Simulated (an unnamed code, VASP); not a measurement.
# Te4Pt3 in VASP and in the unnamed code

File POSCAR:

```
Te4Pt3
1.0
    1.9940000000      1.1512364368     11.7966666667
   -1.9940000000      1.1512364368     11.7966666667
    0.0000000000     -2.3024728735     11.7966666667
Te Pt
4 3
Direct
    0.4430000000      0.4430000000      0.4430000000
    0.5570000000      0.5570000000      0.5570000000
    0.2950000000      0.2950000000      0.2950000000
    0.7050000000      0.7050000000      0.7050000000
    0.0000000000      0.0000000000      0.0000000000
    0.1460000000      0.1460000000      0.1460000000
    0.8540000000      0.8540000000      0.8540000000
```

Contents of INCAR.step1:

```
PREC = Accurate
ENCUT = 550
ISMEAR = 0
SIGMA = 0.1
LREAL = False
LASPH = True
NELM = 120
NBANDS = 36
GGA = PE
ALGO = Normal
EDIFF = 1E-5
LWAVE = True
LCHARG = False
GGA_COMPAT = False
KPAR = 8
```

INCAR.step2

```
PREC = Accurate
ENCUT = 550
EDIFF = 1E-6
ISMEAR = 0
SIGMA = 0.1
LREAL = False
LASPH = True
NELM = 120
ALGO = Normal
ISIF = 2
LWAVE = False
LCHARG = False
METAGGA = R2SCAN
LMIXTAU = True
NBANDS = 36
ISTART = 1
GGA_COMPAT = False
KPAR = 8
```

KPOINTS

```
regular mesh
0
Gamma
  6 6 6
```

Input for the unnamed code:

```yaml
crystal:
  lattice:
    - [1.994, 1.1512364368, 11.7966666667]
    - [-1.994, 1.1512364368, 11.7966666667]
    - [0.0, -2.3024728735, 11.7966666667]
  atoms:
    - { symbol: Te, position: [0.443, 0.443, 0.443] }
    - { symbol: Te, position: [0.557, 0.557, 0.557] }
    - { symbol: Te, position: [0.295, 0.295, 0.295] }
    - { symbol: Te, position: [0.705, 0.705, 0.705] }
    - { symbol: Pt, position: [0.0, 0.0, 0.0] }
    - { symbol: Pt, position: [0.146, 0.146, 0.146] }
    - { symbol: Pt, position: [0.854, 0.854, 0.854] }
basis:
  ecutwfc: 500
kpoints:
  mp_grid: { grid: [6, 6, 6] }
hamiltonian:
  xc: r2scan
scf:
  occupations: { method: gaussian, width: 0.1 }
output:
  forces: true
  stress: true
  eigenvalues: true
```

Alike in both runs: task single point; functional r2SCAN; k mesh 6 × 6 × 6; occupations gaussian, width 0.1 eV; no spin polarisation.

|  | VASP | unnamed code |
| --- | --- | --- |
| version | VASP 6.6.1 | unnamed code |
| potentials or method | VASP PAW PBE potentials, release 64 (Te, Pt) | scalar-relativistic, plane waves, PAW |
| plane-wave cutoff (eV) | 550 | 500 |
| valence electrons in the cell | 54 | 118 |

```tsv
	VASP	unnamed code	unnamed code less VASP
gap on the k mesh at the Fermi level (eV)	none	none	-
pressure (GPa)	1.6	1.7	+0.07
traceless stress, the component that is largest in VASP (GPa)	0.22	0.21	-0.007
rms of the force components (eV/Å)	0.265	0.260	-0.0052
```

VASP's potentials were made for PBE, not for r2SCAN. Atom by atom the forces differ by 0.010 eV/Å (rms over components). A gap of «none» marks a metal or a gap that the smearing closes. The functional is the same, so the differences come from potentials, cutoffs and numerics. VASP's potentials hold 54 valence electrons a cell and the unnamed code's 118, so a difference there can come from the potentials and not from the codes.

Neither program's run includes spin-orbit coupling.

How long it took:

- unnamed code: 16 s of wall time on 2 threads of an Intel Xeon Platinum 8375C (Ice Lake), started by `dft run input.yaml --threads 2 --pin off --max-ram 5120MiB --backend cpu --events-out ev --progress --plain --runs-dir out`.

Each time is that of a single run on a shared host, so it is rough. A time includes anything else that the run computed. The unnamed code was a development build. These times show the scale of the cost.
